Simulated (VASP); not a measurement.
Here is a VASP 6.6.1 calculation.

The input INCAR:

```
  PREC = Accurate
  ENCUT = 520
  EDIFF = 1E-6
  ISMEAR = 0
  SIGMA = 0.1
  LREAL = False
  LASPH = True
  NELM = 80
  ALGO = Fast
  ISIF = 2
  LWAVE = False
  LCHARG = False
  GGA = PS
  NBANDS = 29
```

Contents of KPOINTS:

```
Automatic mesh
0
Gamma
  14 14 14
```

The input POSCAR:

```
TiPt3
1.0
    3.8408634193      0.0000000000      0.0000000000
    0.0000000000      3.8408634193      0.0000000000
    0.0000000000      0.0000000000      3.9627814028
Ti Pt
1 3
Direct
    0.0000000000      0.0000000000      0.0000000000
    0.0000000000      0.5000000000      0.5000000000
    0.5000000000      0.0000000000      0.5000000000
    0.5000000000      0.5000000000      0.0000000000
```

Potentials or basis: VASP PAW PBE potentials, release 64 (Ti_sv, Pt).

Run with:

```sh
$ cat potpaw_PBE.64/Ti_sv/POTCAR potpaw_PBE.64/Pt/POTCAR > POTCAR
$ mpirun -np 1 vasp_std > vasp.out
```

Q: What does it give for the pressure?

A: 3.7 GPa.

Q: Predict the band gap on the k mesh.

A: Zero (bands 21 and 22 overlap by 1.55 eV).

Stress tensor (GPa, compression positive):
```
 5.76  0.00  0.00
 0.00  5.76  0.00
 0.00  0.00 -0.29
```

Caveat: the cell differs from its parent crystal (biaxial strain in the a-b plane: -1.5 %, then relaxed in part); the stress differs along the axes, from -0 to 6 GPa; the PAW data sets were made with another functional, which shifts forces and pressure a little; spin-orbit coupling is left out, which moves the levels of the heavy elements.

Timing: the PBEsol single point behind this (4 atoms in its input) took 33 min on one MPI rank of Intel Xeon 8259CL. The host was shared with other jobs.
